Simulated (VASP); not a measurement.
Al16HNO23 (a cell with a defect), 41 atoms in the cell. The cell holds a defect, 41 atoms: a = 5.181 Å, b = 10.361 Å, c = 10.361 Å, α = 55.29°, β = 55.29°, γ = 55.29°. 

```yaml
Program: VASP 6.6.1
Task: single point
Functional: PBE
Potentials_or_basis: VASP PAW PBE potentials, release 64 (Al, O, N, H)
Cutoff: 520 eV
k_mesh: 1 × 1 × 1, shifted
Occupations: gaussian, width 0.01 eV
Spin: collinear spin
Fixed_moment: 1 μB
Dipole_correction: no
Charge: 1
Further_INCAR_settings: LREAL = Auto; ALGO = Normal; EDIFF = 1e-06; NBANDS = 126; NELECT = 191.0
```

Potentials or basis: VASP PAW PBE potentials, release 64 (Al, O, N, H).

Command:

```sh
$ cat potpaw_PBE.64/Al/POTCAR potpaw_PBE.64/O/POTCAR potpaw_PBE.64/N/POTCAR potpaw_PBE.64/H/POTCAR > POTCAR
$ mpirun -np 1 vasp_std > vasp.out
```

Hardware: 1 thread of Intel(R) Xeon(R) Platinum 8488C (Sapphire Rapids) (shared host).

**Question.** Estimate the wall time of this run.

**Answer.** It took 5.6 min on 1 thread of Intel(R) Xeon(R) Platinum 8488C (Sapphire Rapids), with other jobs on the host, peak memory 0.78 GiB. Counts: scf iterations 17, k points 1.
